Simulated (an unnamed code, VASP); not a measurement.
One calculation of CeO2, two programs

File POSCAR:

```
CeO2
1.0
    0.0000000000      2.7186496227      2.7186496227
    2.7186496227      0.0000000000      2.7186496227
    2.7186496227      2.7186496227      0.0000000000
Ce O
1 2
Direct
    0.0000000000      0.0000000000      0.0000000000
    0.2500000000      0.2500000000      0.2500000000
    0.7500000000      0.7500000000      0.7500000000
```

Contents of INCAR.step1:

```
ALGO = Normal ; EDIFF = 1E-5
ENCUT = 520 ; GGA = PE
GGA_COMPAT = False ; ISIF = 2
ISMEAR = 0 ; LASPH = True
LMAXMIX = 6 ; LREAL = False
LWAVE = True ; NBANDS = 19
NELM = 200 ; PREC = Accurate
SIGMA = 0.01
```

Contents of INCAR.step2:

```
AEXX = 0.25 ; ALGO = Normal
EDIFF = 1E-6 ; ENCUT = 520
GGA = PE ; GGA_COMPAT = False
ISIF = 2 ; ISMEAR = 0
ISTART = 1 ; LASPH = True
LCHARG = True ; LELF = True
LHFCALC = True ; LMAXMIX = 6
LREAL = False ; LVHAR = True
LWAVE = False ; NBANDS = 19
NELM = 200 ; PREC = Accurate
PRECFOCK = Normal ; SIGMA = 0.01
```

KPOINTS

```
k-points
0
Gamma
  6 6 6
```

Input for the unnamed code:

```yaml
crystal:
  lattice:
    - [0.0, 2.7186496227, 2.7186496227]
    - [2.7186496227, 0.0, 2.7186496227]
    - [2.7186496227, 2.7186496227, 0.0]
  atoms:
    - { symbol: Ce, position: [0.0, 0.0, 0.0] }
    - { symbol: O, position: [0.25, 0.25, 0.25] }
    - { symbol: O, position: [0.75, 0.75, 0.75] }
kpoints:
  mp_grid: { grid: [6, 6, 6] }
  band_path:
    path:
      - [0.0, 0.0, 0.0]
      - [0.5, 0.0, 0.5]
      - [0.625, 0.25, 0.625]
      - [0.375, 0.375, 0.75]
      - [0.5, 0.5, 0.5]
      - [0.5, 0.25, 0.75]
      - [0.0, 0.265625, -0.270833]
      - [0.0, 0.0, 0.5]
      - [0.2625, 0.2625, 0.525]
    npoints: 1
hamiltonian:
  xc: pbe0
scf:
  occupations: { method: fixed }
  n_extra_bands: 4
output:
  forces: true
  stress: true
  eigenvalues: true
```

Alike in both runs: task single point; functional PBE0; k mesh 6 × 6 × 6; no spin polarisation.

|  | VASP | unnamed code |
| --- | --- | --- |
| version | VASP 6.6.1 | unnamed code |
| potentials or method | VASP PAW PBE potentials, release 64 (Ce, O) | plane waves, PAW |
| plane-wave cutoff (eV) | 520 | 420 |
| occupations | gaussian, width 0.01 eV | fixed |
| valence electrons in the cell | 24 | 24 |

|  | VASP | unnamed code | unnamed code less VASP |
| --- | --- | --- | --- |
| gap on the k mesh at the Fermi level (eV) | 4.39 | 4.43 | +0.037 |
| pressure (GPa) | -4.6 | -4.5 | +0.07 |

The unnamed code's warnings: stress exchange threshold loose, stress scf threshold loose.

Neither program's run includes spin-orbit coupling.

Run times:

- unnamed code: 95 s of wall time on 1 NVIDIA H100 GPU, with 2 threads of an AMD EPYC 7R13 (Zen 3).

Each time is that of a single run on a host shared with other jobs, which can slow it. A time includes anything else that the run computed. The unnamed code was a development build. These times show the scale of the cost.
